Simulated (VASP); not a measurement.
# Al2Cu in VASP: notebook, part 2 of 2

VASP 6.6.1.

### Step 3. Single point, PBEsol

This run uses another cell than the first one, of 14.63 Å³/atom.

Contents of INCAR:

```
SYSTEM = Al2Cu
  PREC = Accurate
  ENCUT = 520
  EDIFF = 1E-6
  ISMEAR = 0
  SIGMA = 0.1
  LREAL = .False.
  LASPH = .True.
  NELM = 100
  ALGO = Normal
  ISIF = 2
  LWAVE = .False.
  LCHARG = .False.
  GGA = PS
  NBANDS = 36
  ISYM = 0
```

Contents of KPOINTS:

```
regular mesh
0
Gamma
  5 4 5
  0 0 0
```

Contents of POSCAR:

```
Al2Cu
1.0
    4.8325597829      0.9353749036      0.0738622025
    0.9407833722      6.0839669548      0.8158056726
    0.0311501503      0.6525567488      4.7043392553
Al Cu
6 3
Direct
    0.4117387589      0.1444173618      0.5173072855
    0.2469779100      0.6064760641      0.4833434943
    0.8181652619      0.3682296483      0.5310601829
    0.1021603410      0.8842161785      0.8747140644
    0.1028804337      0.3464669619      0.0035463081
    0.6071960402      0.8417466809      0.1475216744
    0.5418887836      0.4520636755      0.0444710750
    0.9338256492      0.0266145905      0.3257929591
    0.7348960361      0.7321342220      0.6856310066
```

Potentials or basis: VASP PAW PBE potentials, release 64 (Al, Cu).

The run is started by

```console
> cat potpaw_PBE.64/Al/POTCAR potpaw_PBE.64/Cu/POTCAR > POTCAR
> mpirun -np 1 vasp_std > vasp.out
```

OUTCAR:

```text
SYSTEM = Al2Cu
   PREC = Accurate
   ENCUT = 520
   EDIFF = 1E-6
   ISMEAR = 0
   LREAL = .False.
   LASPH = .True.
   NELM = 100
   ISIF = 2
   GGA = PS
   ISYM = 0

 ion  position               nearest neighbor table
   1  0.412  0.144  0.517-   9 2.45   8 2.61   2 2.67   5 2.70   7 2.74   3 2.79   4 2.79   3 2.81
                             6 2.81   8 2.93   5 3.02   6 3.08
   2  0.247  0.606  0.483-   8 2.47   9 2.59   1 2.67   7 2.69   3 2.69   4 2.77   5 2.77   6 2.84
                             7 2.86   4 2.93   3 2.93   9 3.03   6 3.28   5 3.34
   3  0.818  0.368  0.531-   8 2.45   9 2.46   7 2.58   5 2.65   2 2.69   1 2.79   1 2.81   7 2.82
[... 1127 lines left out ...]
  external PRESSURE =       2.7409511 kB  Pullay stress =       0.0000000 kB

 VOLUME and BASIS-vectors are now :
 -----------------------------------------------------------------------------
  energy-cutoff  :      520.00
  volume of cell :      131.66
      direct lattice vectors                 reciprocal lattice vectors
     4.832559783  0.935374904  0.073862203     0.213349688 -0.033423197  0.003223547
     0.940783372  6.083966955  0.815805673    -0.033056862  0.172660310 -0.023731478
     0.031150150  0.652556749  4.704339255     0.002382800 -0.029417213  0.216634499

 POSITION                                       TOTAL-FORCE (eV/Angst)
 -----------------------------------------------------------------------------------
      2.14173      1.60133      2.58182         0.005236     -0.005611      0.013190
      1.77915      4.23621      2.78682        -0.008092     -0.009952     -0.024516
      4.31680      3.35214      2.85912        -0.023851      0.000097      0.011453
      1.35280      6.04590      4.84385         0.005149      0.001810      0.004232
      0.82324      2.20644      0.30693         0.015266     -0.013298      0.000816
      3.73081      5.78538      1.42554        -0.015193      0.001303      0.002986
      3.04539      3.28623      0.61803        -0.003844     -0.004633     -0.009607
      4.54796      1.24800      1.62333         0.006192      0.023089     -0.005272
      4.26157      5.58910      3.87700         0.019136      0.007195      0.006717
 -----------------------------------------------------------------------------------
    total drift:                                0.000686     -0.000726      0.001561

  FREE ENERGIE OF THE ION-ELECTRON SYSTEM (eV)
  ---------------------------------------------------
  free  energy   TOTEN  =       -37.9917176785 eV

  energy  without entropy=      -37.9799337719  energy(sigma->0) =      -37.98582573
```

OSZICAR:

```text
N       E                     dE             d eps       ncg     rms          rms(c)
DAV:   1     0.322455719695E+03    0.32246E+03   -0.19830E+04  3672   0.158E+03
DAV:   2    -0.191127133573E+02   -0.34157E+03   -0.32681E+03  3680   0.329E+02
DAV:   3    -0.446031512141E+02   -0.25490E+02   -0.23733E+02  4584   0.117E+02
DAV:   4    -0.456108467597E+02   -0.10077E+01   -0.99596E+00  5864   0.231E+01
DAV:   5    -0.456205921733E+02   -0.97454E-02   -0.97405E-02  5788   0.290E+00    0.270E+01
DAV:   6    -0.538411500778E+02   -0.82206E+01   -0.18822E+02  4520   0.313E+02    0.230E+01
DAV:   7    -0.389213904099E+02    0.14920E+02   -0.51939E+01  4864   0.128E+02    0.651E+00
DAV:   8    -0.380120119991E+02    0.90938E+00   -0.64312E+00  5380   0.466E+01    0.145E+00
DAV:   9    -0.380289111271E+02   -0.16899E-01   -0.61909E-01  5928   0.238E+01    0.154E+00
DAV:  10    -0.379962499106E+02    0.32661E-01   -0.11505E-01  5744   0.135E+01    0.705E-01
DAV:  11    -0.379987500138E+02   -0.25001E-02   -0.19045E-02  5952   0.253E+00    0.671E-01
DAV:  12    -0.379955830599E+02    0.31670E-02   -0.30860E-03  5672   0.192E+00    0.504E-01
DAV:  13    -0.379918210923E+02    0.37620E-02   -0.10730E-02  5728   0.249E+00    0.115E-01
DAV:  14    -0.379917109425E+02    0.11015E-03   -0.22452E-03  5840   0.130E+00    0.287E-02
DAV:  15    -0.379917306520E+02   -0.19710E-04   -0.24879E-04  5716   0.185E-01    0.313E-02
DAV:  16    -0.379917196211E+02    0.11031E-04   -0.17731E-05  5392   0.125E-01    0.134E-02
DAV:  17    -0.379917180006E+02    0.16206E-05   -0.20229E-05  5640   0.114E-01    0.561E-03
DAV:  18    -0.379917176785E+02    0.32208E-06   -0.34145E-06  3132   0.439E-02
   1 F= -.37991718E+02 E0= -.37985826E+02  d E =-.117839E-01
```

Wall time 3.2 min (1 thread of AMD EPYC 9R45 (Zen 5), shared host); peak memory 0.32 GiB.

What came out:

| Quantity | Value |
| --- | --- |
| Free energy | -37.9917 eV |
| Pressure | 0.3 GPa |
| Largest force | 0.028 eV/Å |
| Band gap on the k mesh | zero (an odd number of electrons rules out a gap without spin polarisation) |

Forces in eV/Å, atoms in the order of the input:
```
Al   0.005 -0.006  0.013
Al  -0.008 -0.010 -0.025
Al  -0.024  0.000  0.011
Al   0.005  0.002  0.004
Al   0.015 -0.013  0.001
Al  -0.015  0.001  0.003
Cu  -0.004 -0.005 -0.010
Cu   0.006  0.023 -0.005
Cu   0.019  0.007  0.007
```

Stress tensor (GPa, compression positive):
```
 0.23 -0.02 -0.02
-0.02  0.38  0.01
-0.02  0.01  0.21
```

Caveat: the PAW data sets were made with another functional, which shifts forces and pressure a little.
